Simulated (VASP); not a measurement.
Crystal: Mg13Zn3O16.

```
CELL_PARAMETERS angstrom
0.00000 8.44808 8.44808
8.44808 0.00000 8.44808
8.44808 8.44808 0.00000
ATOMIC_POSITIONS crystal
O 0.37702 0.12458 0.12393
O 0.87450 0.12618 0.12034
O 0.12673 0.37423 0.37364
O 0.37529 0.62510 0.12256
O 0.37919 0.12335 0.62441
O 0.62631 0.37471 0.37455
O 0.87326 0.62740 0.12344
O 0.87601 0.12646 0.62734
O 0.12526 0.87932 0.37174
O 0.12323 0.37430 0.87577
O 0.37618 0.62606 0.62488
O 0.62582 0.87945 0.37253
O 0.62395 0.37752 0.87524
O 0.87473 0.62747 0.62171
O 0.12517 0.87183 0.87926
O 0.62347 0.87438 0.87774
O 0.12524 0.37539 0.12646
O 0.37445 0.12432 0.37637
O 0.62389 0.37619 0.12114
O 0.87311 0.12461 0.37590
O 0.12495 0.87162 0.12507
O 0.12490 0.37763 0.62514
O 0.37543 0.62651 0.37469
O 0.62228 0.87683 0.12470
O 0.37273 0.12938 0.87170
O 0.62243 0.37490 0.62495
O 0.87584 0.62654 0.37237
O 0.87760 0.12323 0.87230
O 0.12317 0.87374 0.62602
O 0.37487 0.62423 0.87384
O 0.62490 0.87630 0.62456
O 0.87518 0.62519 0.87492
O 0.12682 0.12486 0.37433
O 0.37283 0.37644 0.12549
O 0.62393 0.12352 0.37575
O 0.88028 0.37097 0.12413
O 0.12067 0.62737 0.37383
O 0.37550 0.87559 0.12601
O 0.12649 0.12531 0.87358
O 0.37455 0.37343 0.62688
O 0.62340 0.62967 0.37256
O 0.87746 0.87578 0.12518
O 0.62454 0.12405 0.87645
O 0.87190 0.37703 0.62368
O 0.12597 0.62349 0.87626
O 0.37347 0.87616 0.62230
O 0.62641 0.62618 0.87353
O 0.87813 0.87726 0.61961
O 0.12694 0.12787 0.12415
O 0.62550 0.12448 0.12546
O 0.12422 0.62280 0.12173
O 0.12439 0.12665 0.62660
O 0.37276 0.37796 0.37399
O 0.62391 0.62356 0.12592
O 0.62778 0.12632 0.62079
O 0.87518 0.37597 0.37475
O 0.12268 0.62360 0.62649
O 0.37422 0.87474 0.37775
O 0.37494 0.37410 0.87579
O 0.62374 0.61987 0.63067
O 0.87689 0.87375 0.37413
O 0.87589 0.37787 0.87183
O 0.37239 0.87876 0.87272
O 0.87420 0.87360 0.87565
Mg 0.99992 0.99828 0.00104
Mg 0.49706 0.00258 0.99909
Mg 0.99919 0.50056 0.99807
Mg 0.00247 0.00090 0.49629
Mg 0.49635 0.50188 0.00145
Mg 0.74345 0.24765 0.25274
Mg 0.24765 0.75164 0.25000
Mg 0.24776 0.25200 0.75343
Mg 0.50039 0.49900 0.50227
Mg 0.75140 0.74523 0.25245
Mg 0.24805 0.75284 0.74877
Mg 0.75002 0.74973 0.74693
Mg 0.99911 0.00288 0.24877
Mg 0.49857 0.00010 0.25187
Mg 0.75069 0.24923 0.00027
Mg 0.00022 0.49919 0.24980
Mg 0.24531 0.75575 0.99936
Mg 0.00023 0.99950 0.74669
Mg 0.24965 0.25023 0.50126
Mg 0.50064 0.49918 0.25021
Mg 0.74880 0.75104 0.00051
Mg 0.49890 0.00261 0.74929
Mg 0.74647 0.25520 0.49874
Mg 0.99777 0.49988 0.75091
Mg 0.24840 0.75101 0.49946
Mg 0.50438 0.49692 0.74765
Mg 0.75225 0.74708 0.49930
Mg 0.99686 0.25036 0.99935
Mg 0.25309 0.00057 0.24791
Mg 0.50059 0.25126 0.99811
Mg 0.74978 0.00281 0.24829
Mg 0.99973 0.75160 0.99882
Mg 0.00058 0.24659 0.50401
Mg 0.24862 0.50418 0.24983
Mg 0.49992 0.75092 0.99895
Mg 0.74862 0.49748 0.25010
Mg 0.74913 0.99927 0.74798
Mg 0.00443 0.74894 0.49768
Mg 0.24924 0.49798 0.75606
Mg 0.50241 0.75152 0.49869
Mg 0.25032 0.00106 0.99901
Mg 0.74904 0.99718 0.00308
Mg 0.24855 0.00047 0.50033
Mg 0.50302 0.24928 0.24707
Mg 0.74721 0.49839 0.00157
Mg 0.75075 0.99951 0.50036
Mg 0.00081 0.25198 0.75157
Mg 0.25142 0.50231 0.49791
Mg 0.50045 0.74731 0.25329
Mg 0.74879 0.50417 0.49952
Mg 0.00061 0.74768 0.75111
Mg 0.49928 0.74822 0.75004
Zn 0.24843 0.25117 0.25121
Zn 0.49709 0.00300 0.49808
Zn 0.00459 0.50053 0.49595
Zn 0.74857 0.25110 0.75022
Zn 0.25250 0.25150 0.99652
Zn 0.24888 0.99873 0.75347
Zn 0.50009 0.24892 0.50118
Zn 0.74883 0.50444 0.74557
Zn 0.00030 0.24804 0.25483
Zn 0.24902 0.50179 0.99900
Zn 0.00019 0.75050 0.25373
Zn 0.50363 0.24760 0.74713
```

- Program: VASP 6.6.1
- Task: relaxation of volume and atoms at fixed shape
- Functional: PBEsol
- Potentials or basis: VASP PAW PBE potentials, release 64 (O, Mg, Zn)
- Cutoff: 600 eV
- k mesh: 1 × 1 × 1, shifted
- Occupations: fermi-dirac, width 0.05 eV
- Spin: no spin polarisation

At the start: pressure 0.1 GPa; volume 9.42 Å³/atom.

Task: Where does the relaxation end?

Result: Over 10 steps the energy falls by 10.5 meV/atom and the volume is 9.40 Å³/atom (-0.3 %); space group P1 (No. 1, to 0.1 Å) before and after.

Step by step:
```tsv
step	energy change (eV)	largest force (eV/Å)	pressure (GPa)	volume (Å³)
1	0.0000	1.3533	0.11	1205.88
2	-1.0934	0.4161	-0.43	1206.98
3	-1.1118	0.4677	-0.49	1207.15
4	-1.2986	0.1840	0.11	1202.14
5	-1.3045	0.1847	0.26	1201.07
6	-1.3386	0.0818	-0.01	1202.94
7	-1.3392	0.0836	-0.06	1203.23
8	-1.3466	0.0344	-0.02	1202.94
9	-1.3476	0.0439	0.00	1202.79
10	-1.3499	0.0230	0.01	1202.75
```

Final structure:
```xyz
128
Lattice="0.0000 8.4408 8.4408 8.4408 0.0000 8.4408 8.4408 8.4408 0.0000" Properties=species:S:1:pos:R:3 pbc="T T T"
O     2.0842    4.2404    4.2206
O     2.1105    8.4402    8.4412
O     6.3328    4.2120    4.2259
O     6.3358    4.2102    8.4429
O     6.3559    8.4419    4.2277
O     6.3307    8.4383    8.4692
O     6.3264    8.4380   12.6591
O     6.3011   12.6561    8.4391
O    10.5512    4.2133    8.4462
O    10.5589    8.4141    4.2223
O    10.5532    8.4392    8.4382
O    10.5167    8.4397   12.6662
O    10.5761   12.6524    8.4143
O    10.5754   12.6530   12.6959
O    14.7717    8.4415    8.4049
O    14.7712   12.6578   12.6630
O     4.2424    2.0845    4.2159
O     4.2244    6.3386    4.2223
O     4.2226    6.3238    8.4439
O     4.2214   10.5436    8.4128
O     8.4389    2.1030    8.4735
O     8.4434    6.3574    4.2233
O     8.4410    6.3273    8.4457
O     8.4347    6.3274   12.6578
O     8.4091   10.5468    4.1983
O     8.4397   10.5222    8.4668
O     8.4446   10.5217   12.6398
O     8.4393   14.7970    8.4438
O    12.6632    6.3305    8.4406
O    12.6639   10.5440    8.4772
O    12.6602   10.5725   12.6617
O    12.6610   14.7604   12.6567
O     4.2177    4.2436    2.0860
O     4.2219    4.2390    6.3578
O     4.1927    8.4360    6.3593
O     4.2221    8.4059   10.5510
O     8.4453    4.2385    6.3673
O     8.4438    4.2180   10.5555
O     8.4727    8.4400    2.1130
O     8.4711    8.4158    6.3340
O     8.4390    8.4319   10.5509
O     8.4375    8.4088   14.7705
O     8.4379   12.6828    6.3029
O     8.4243   12.6597   10.5520
O    12.6619    8.4066    6.3243
O    12.6385    8.4375   10.5257
O    12.6910   12.6547   10.5545
O    12.6592   12.6589   14.7728
O     2.0901    2.1113    2.0886
O     2.1100    6.3263    6.3292
O     6.3363    2.1058    6.3287
O     6.3337    6.3000    2.1124
O     6.3319    6.2962    6.3311
O     6.3331    6.3231   10.5508
O     6.3026   10.5742    6.3330
O     6.3610   10.5507   10.5519
O    10.5524    6.3215    6.3335
O    10.5548    6.3296   10.5558
O    10.5498   10.5507    6.3530
O    10.5520   10.5218   10.5588
O    10.5745   10.5458   14.7722
O    10.5511   14.7853   10.5511
O    14.7696   10.5694   10.5549
O    14.7702   14.7648   14.7686
Mg    8.4411    0.0071    8.4426
Mg   16.8701   12.6543   12.6539
Mg   12.6576   16.8723   12.6573
Mg   12.6512   12.6576   16.8735
Mg   12.6713   12.6527    8.4527
Mg    4.2201    8.4348    8.4524
Mg    8.4421    4.2137    8.4570
Mg    8.4529    8.4539    4.2259
Mg    8.4418    8.4290    8.4382
Mg    8.4276    8.4270   12.6605
Mg   12.6625    8.4382    8.4281
Mg   12.6714   12.6669   12.6621
Mg    2.1107   10.5451    8.4354
Mg   10.5549    6.3415   12.6636
Mg   10.5485   14.7606    8.4424
Mg    6.3400   10.5552   12.6623
Mg   14.7726   10.5433    8.4413
Mg    6.3317   14.7680    8.4426
Mg    6.3314    6.3335    4.2233
Mg    6.3319    6.3231    8.4399
Mg   14.7700   14.7645   12.6578
Mg    6.3186   10.5367    4.2253
Mg    6.3333   10.5495    8.4401
Mg   10.5476   14.7508   12.6611
Mg   10.5540    6.3292    8.4429
Mg   10.5475   10.5524    8.4523
Mg   10.5439   10.5492   12.6649
Mg    2.1253    8.4510   10.5545
Mg    2.1201    4.2143    2.1202
Mg    2.1128    4.2088    6.3167
Mg   10.5381    8.4346   14.7727
Mg    6.3289    8.4387   14.7551
Mg    6.3205   12.6456   10.5562
Mg    6.3319    4.1998    6.3284
Mg    6.3431    4.2244   10.5527
Mg    6.3311    8.4387   10.5602
Mg   14.7719   12.6680   14.7748
Mg   10.5471    4.2148    6.3463
Mg   10.5639    8.4444    6.3282
Mg   10.5414    8.4260   10.5532
Mg    8.4301   10.5428    2.1176
Mg    8.4397   14.7661    6.3310
Mg    4.2280    6.3440    2.1163
Mg    4.2229    6.3384    6.3286
Mg   12.6587   14.7501   10.5488
Mg    4.2219   10.5404    6.3211
Mg    8.4444   14.7640   10.5547
Mg    8.4417    6.3277    6.3313
Mg    8.4421    6.3281   10.5531
Mg    8.4553   10.5573   10.5532
Mg   12.6593   14.7546   14.7704
Mg   12.6637   10.5403   10.5660
Zn    4.2104    4.2063    4.2239
Zn   12.6583    8.4506   12.6629
Zn    8.4537    4.2210    4.2403
Zn    8.4376   12.6611    8.4288
Zn   10.5520   10.5468    4.2204
Zn   14.7794    8.4364   10.5360
Zn    6.3306    8.4314    6.3502
Zn   10.5541   12.6549   10.5522
Zn    4.2257   10.5492   10.5320
Zn   12.6621   10.5479    6.3499
Zn    8.4565   10.5425   14.7764
Zn    8.4225   10.5475    6.3336
```

Caveat: the k points lie up to 0.64 Å⁻¹ apart in the final cell; the PAW data sets were made with another functional, which shifts forces and pressure a little.

The PBEsol cell relaxation behind this (128 atoms in its input) needed 41 min of wall time on one NVIDIA H100 GPU, with one MPI rank of AMD EPYC 7R13 (Zen 3). The command was `mpirun -np 1 vasp_std > vasp.out`. The host and GPU were shared with other jobs.
